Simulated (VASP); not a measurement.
Sn: single point with PBE

Sn, a slab with vacuum:

```
CELL_PARAMETERS angstrom
4.70646 0.00000 0.00000
-2.35323 4.07592 0.00000
0.00000 0.00000 24.64630
ATOMIC_POSITIONS crystal
Sn 0.00000 0.00000 0.32254
Sn 0.33333 0.66667 0.36081
Sn 0.33333 0.66667 0.48075
Sn 0.66667 0.33333 0.51925
Sn 0.66667 0.33333 0.63919
Sn 0.00000 0.00000 0.67746
```

- Program: VASP 6.6.1
- Task: single point
- Functional: PBE
- Potentials or basis: VASP PAW PBE potentials, release 64 (Sn_d)
- Cutoff: 520 eV
- k mesh: 6 × 6 × 1
- Occupations: fermi-dirac, width 0.02 eV
- Spin: no spin polarisation
- Dipole correction: yes
- Further INCAR settings: ALGO = Normal; EDIFF = 1e-06; NBANDS = 51

The band gap on the k mesh is zero (bands 42 and 43 overlap by 0.03 eV).

Forces on the atoms (eV/Å):
```
Sn   0.000  0.000  0.001
Sn   0.000  0.000 -0.002
Sn   0.000  0.000 -0.002
Sn   0.000  0.000  0.002
Sn   0.000  0.000  0.002
Sn   0.000  0.000 -0.001
```

Levels at points of the mesh, in eV from the Fermi level:
| k point | band 38 | band 39 | band 40 | band 41 | band 42 | band 43 | band 44 | band 45 | band 46 | band 47 |
| --- | --- | --- | --- | --- | --- | --- | --- | --- | --- | --- |
| (0.00, 0.00, 0.00) | -0.67 | -0.29 | -0.29 | 0.05 | 0.05 | 0.06 | 0.32 | 0.77 | 1.01 | 2.68 |
| (0.50, 0.00, 0.00) | -1.98 | -1.87 | -1.44 | -1.07 | -0.78 | 0.07 | 1.17 | 1.39 | 1.45 | 1.89 |

Run time: 3 min on 1 thread of AMD EPYC 9R45 96-Core Processor (Zen 5), with other jobs on the host, peak memory 0.56 GiB.

Caveat: spin-orbit coupling is left out, which moves the levels of the heavy elements.
